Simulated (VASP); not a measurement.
Input of a VASP 6.6.1 run:

INCAR

```
SYSTEM = AlC3
ALGO = Normal
EDIFF = 1E-6
ENCUT = 600
GGA = PE
GGA_COMPAT = .FALSE.
ISIF = 2
ISMEAR = 0
LASPH = .TRUE.
LCHARG = .FALSE.
LREAL = .FALSE.
LWAVE = .FALSE.
NBANDS = 16
NELM = 120
PREC = Accurate
SIGMA = 0.1
```

The input KPOINTS:

```
k-points
0
G
  6 6 6
  0 0 0
```

Contents of POSCAR:

```
AlC3
1.0
    0.0000000000      2.5948696193      2.5948696193
    2.5948696193      0.0000000000      2.5948696193
    2.5948696193      2.5948696193      0.0000000000
Al C
1 3
Direct
    0.0000000000      0.0000000000      0.0000000000
    0.5000000000      0.5000000000      0.5000000000
    0.2500000000      0.2500000000      0.2500000000
    0.7500000000      0.7500000000      0.7500000000
```

Potentials or basis: VASP PAW PBE potentials, release 64 (Al, C).

Run with:

```console
$ cat potpaw_PBE.64/Al/POTCAR potpaw_PBE.64/C/POTCAR > POTCAR
$ mpirun -np 1 vasp_std > vasp.out
```

Task: Predict the pressure.

Result: -0.5 GPa.

Task: Estimate the band gap on the k mesh.

Result: Zero (an odd number of electrons rules out a gap without spin polarisation).

Caveat: an odd number of electrons without spin polarisation forces a metal; a magnetic or distorted state may lie lower.

Run time: the PBE single point behind this (4 atoms in its input) took 11 s on one MPI rank of Intel Xeon (Emerald Rapids). The host was shared with other jobs.
